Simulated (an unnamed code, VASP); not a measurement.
# NbP: VASP beside the unnamed code

File INCAR:

```
PREC = Accurate
ENCUT = 600
EDIFF = 1E-6
ISMEAR = -1
SIGMA = 0.1
LREAL = False
LASPH = True
NELM = 60
ALGO = Normal
ISIF = 3
LWAVE = False
LCHARG = False
GGA = PE
IBRION = 2
NSW = 60
EDIFFG = -0.005
```

Contents of KPOINTS:

```
regular mesh
0
Gamma
  13 13 13
```

The input POSCAR:

```
NbP
1.0
    2.8219220654      0.0000000000      0.0000000000
    0.0000000000      2.8219220654      0.0000000000
    0.0000000000      0.0000000000      2.8219220654
Nb P
1 1
Direct
    0.0000000000      0.0000000000      0.0000000000
    0.5000000000      0.5000000000      0.5000000000
```

Input for the unnamed code:

```yaml
crystal:
  lattice:
    - [2.8219220654, 0.0, 0.0]
    - [0.0, 2.8219220654, 0.0]
    - [0.0, 0.0, 2.8219220654]
  atoms:
    - { symbol: Nb, position: [0.0, 0.0, 0.0] }
    - { symbol: P, position: [0.5, 0.5, 0.5] }
kpoints:
  mp_grid: { grid: [13, 13, 13] }
scf:
  occupations: { method: fermi_dirac, width: 0.1 }
hamiltonian:
  xc: pbe
  pseudopotentials: { kind: paw }
output:
  forces: true
  stress: true
relax:
  f_tol: 0.005
  max_steps: 40
  cell: {}
```

Alike in both runs: task relaxation of cell and atoms; functional PBE; k mesh 13 × 13 × 13; occupations fermi-dirac, width 0.1 eV; no spin polarisation.

|  | VASP | unnamed code |
| --- | --- | --- |
| version | VASP 6.6.1 | unnamed code |
| potentials or method | VASP PAW PBE potentials, release 64 (Nb_sv, P) | PAW with the unnamed code's default frozen-core files, scalar-relativistic |
| plane-wave cutoff (eV) | 600 | 420 |
| valence electrons in the cell | 18 | 18 |

```tsv
	VASP	unnamed code	unnamed code less VASP
relaxed volume (Å³/atom)	15.01	15.04	+0.028
relaxed cell length with the largest relative difference (Å)	3.108	3.110	+0.0019
```

Noted on VASP's run: the volume moved by over 15 %.

Cost of the runs:

- unnamed code: 20 s of wall time on 1 thread of an Arm Neoverse N1, started by `dft run input.yaml --threads 1 --pin off --max-ram 2048MiB --backend cpu --events-out ev --progress --plain --runs-dir out`.

Each time is that of a single run on a shared host, so it is rough. The unnamed code's time covers its whole relaxation, of 8 steps. The unnamed code was a development build. These times show the scale of the cost.
